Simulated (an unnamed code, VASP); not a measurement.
**SiO2 in VASP and in the unnamed code**

The input INCAR:

```
SYSTEM = SiO2
PREC = Accurate
ENCUT = 1340
EDIFF = 1E-6
ISMEAR = 0
SIGMA = 0.05
LREAL = .False.
LASPH = .True.
NELM = 120
ALGO = Normal
ISIF = 2
LWAVE = .False.
LCHARG = .True.
GGA = CA
LELF = .True.
LVHAR = .True.
NBANDS = 25
GGA_COMPAT = .False.
```

KPOINTS

```
Automatic mesh
0
Gamma
  6 6 10
  0 0 0
```

File POSCAR:

```
SiO2
1.0
    4.2572501676      0.0000000000      0.0000000000
    0.0000000000      4.2572501676      0.0000000000
    0.0000000000      0.0000000000      2.5351924748
Si O
2 4
Direct
    0.5000000000      0.5000000000      0.5000000000
    0.0000000000      0.0000000000      0.0000000000
    0.6944252994      0.6944252994      0.0000000000
    0.1944252994      0.8055747006      0.5000000000
    0.3055747006      0.3055747006      0.0000000000
    0.8055747006      0.1944252994      0.5000000000
```

Input for the unnamed code:

```yaml
crystal:
  lattice:
    - [4.2572501676, 0.0, 0.0]
    - [0.0, 4.2572501676, 0.0]
    - [0.0, 0.0, 2.5351924748]
  atoms:
    - { symbol: Si, position: [0.5, 0.5, 0.5] }
    - { symbol: Si, position: [0.0, 0.0, 0.0] }
    - { symbol: O, position: [0.6944252994, 0.6944252994, 0.0] }
    - { symbol: O, position: [0.1944252994, 0.8055747006, 0.5] }
    - { symbol: O, position: [0.3055747006, 0.3055747006, 0.0] }
    - { symbol: O, position: [0.8055747006, 0.1944252994, 0.5] }
basis:
  ecutwfc: 520.0
kpoints:
  mp_grid: { grid: [6, 6, 10] }
hamiltonian:
  xc: lda
  pseudopotentials: { kind: paw, paw: { folder: soft_1 } }
scf:
  occupations: { method: gaussian, width: 0.05 }
output:
  forces: true
  stress: true
  eigenvalues: true
  write_density: true
  write_potential: true
  elf: true
  volumetric_format: npy
```

Alike in both runs: task single point; functional LDA; k mesh 6 × 6 × 10; occupations gaussian, width 0.05 eV; no spin polarisation.

|  | VASP | unnamed code |
| --- | --- | --- |
| version | VASP 6.6.1 | unnamed code |
| potentials or method | VASP PAW LDA potentials, release 64 (Si, O_h) | scalar-relativistic, plane waves, PAW |
| plane-wave cutoff (eV) | 1340 | 520 |
| valence electrons in the cell | 32 | 32 |

VASP gave:

```
gap on the k mesh at the Fermi level (eV)                     : 6.00
least direct gap on the mesh (eV)                             : 6.00
pressure (GPa)                                                : 5.0
traceless stress, the component that is largest in VASP (GPa) : 26.00
rms of the force components (eV/Å)                            : 0.188
```

Problem. Estimate the unnamed code's values.

Solution. gap on the k mesh at the Fermi level (eV): 5.99; least direct gap on the mesh (eV): 5.99; pressure (GPa): 4.5; traceless stress, the component that is largest in VASP (GPa): 25.62; rms of the force components (eV/Å): 0.203.

The unnamed code warns that its potentials were made for another functional, while VASP's fit it. LDA's correlation is that of Perdew and Zunger in VASP and of Perdew and Wang (1992) in the unnamed code. Atom by atom the forces differ by 0.016 eV/Å (rms over components).

Run times:

|  | VASP | unnamed code |
| --- | --- | --- |
| wall time | not given | 6.1 s |
| run on | 1 core | 2 threads |
| processor | AMD EPYC 7571 | Arm Neoverse N1 |
| launch command | `mpirun -np 1 vasp_std > vasp.out` | `dft run input.yaml --threads 2 --pin off --max-ram 4096MiB --backend cpu --events-out ev --progress --plain --runs-dir out` |

Each time is that of a single run on a shared host, so it is rough. A run may also have computed things that aren't shown. The unnamed code was a development build.
